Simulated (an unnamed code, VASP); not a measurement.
**Two plane-wave programs on PbSe**

Contents of POSCAR:

```
PbSe
1.0
    0.0000000000      3.0192847941      3.0192847941
    3.0192847941      0.0000000000      3.0192847941
    3.0192847941      3.0192847941      0.0000000000
Pb Se
1 1
Direct
    0.0000000000      0.0000000000      0.0000000000
    0.5000000000      0.5000000000      0.5000000000
```

INCAR.step1

```
SYSTEM = PbSe
ALGO = Normal ; EDIFF = 1E-5
ENCUT = 520 ; GGA = PE
ISIF = 2 ; ISMEAR = -1
LASPH = .TRUE. ; LCHARG = .FALSE.
LREAL = .FALSE. ; LWAVE = .TRUE.
NBANDS = 17 ; NELM = 60
PREC = Accurate ; SIGMA = 0.05
```

INCAR.step2

```
SYSTEM = PbSe
AEXX = 0.2 ; AGGAC = 0.81
AGGAX = 0.72 ; ALDAC = 0.19
ALGO = Normal ; EDIFF = 1E-6
ENCUT = 520 ; GGA = B3
ISIF = 2 ; ISMEAR = -1
ISTART = 1 ; LASPH = .TRUE.
LCHARG = .FALSE. ; LHFCALC = .TRUE.
LREAL = .FALSE. ; LWAVE = .FALSE.
NBANDS = 17 ; NELM = 60
PREC = Accurate ; PRECFOCK = Normal
SIGMA = 0.05
```

KPOINTS

```
k-points
0
G
  4 4 4
  0 0 0
```

File input.yaml:

```yaml
crystal:
  lattice:
    - [0.0, 3.0192847941, 3.0192847941]
    - [3.0192847941, 0.0, 3.0192847941]
    - [3.0192847941, 3.0192847941, 0.0]
  atoms:
    - { symbol: Pb, position: [0.0, 0.0, 0.0] }
    - { symbol: Se, position: [0.5, 0.5, 0.5] }
hamiltonian:
  xc: b3lyp
  pseudopotentials: { kind: paw }
kpoints:
  mp_grid: { grid: [4, 4, 4] }
scf:
  occupations: { method: fermi_dirac, width: 0.05 }
output:
  forces: true
  stress: true
  eigenvalues: true
  write_density: true
  write_potential: true
  elf: true
  volumetric_format: npy
```

Alike in both runs: task single point; functional B3LYP; k mesh 4 × 4 × 4; occupations fermi-dirac, width 0.05 eV; no spin polarisation.

```csv
,VASP,unnamed code
version,VASP 6.6.1,unnamed code
potentials or method,"VASP PAW PBE potentials, release 64 (Pb_d, Se)",unnamed-code PAW
plane-wave cutoff (eV),520,420
valence electrons in the cell,20,30
```

|  | VASP | unnamed code | unnamed code less VASP |
| --- | --- | --- | --- |
| gap on the k mesh at the Fermi level (eV) | 1.12 | 1.07 | -0.043 |
| least direct gap on the mesh (eV) | 1.12 | 1.07 | -0.043 |
| pressure (GPa) | 7.4 | 7.4 | 0.00 |

VASP's potentials were made for PBE, not for B3LYP. The functional is the same, so the differences come from potentials, cutoffs and numerics. VASP's potentials hold 20 valence electrons a cell and the unnamed code's 30, so a difference there can come from the potentials and not from the codes.

The k mesh is coarse, so the values compare programs but aren't converged. Neither program's run includes spin-orbit coupling.

Time and hardware:

- unnamed code: 11 s of wall time on 2 threads of an Arm Neoverse V1, started by `dft run input.yaml --threads 2 --pin off --max-ram 5632MiB --backend cpu --events-out ev --progress --plain --runs-dir out`.

Each time is that of a single run on a shared host, so it is rough. A run may also have computed things that aren't shown. The unnamed code was a development build.
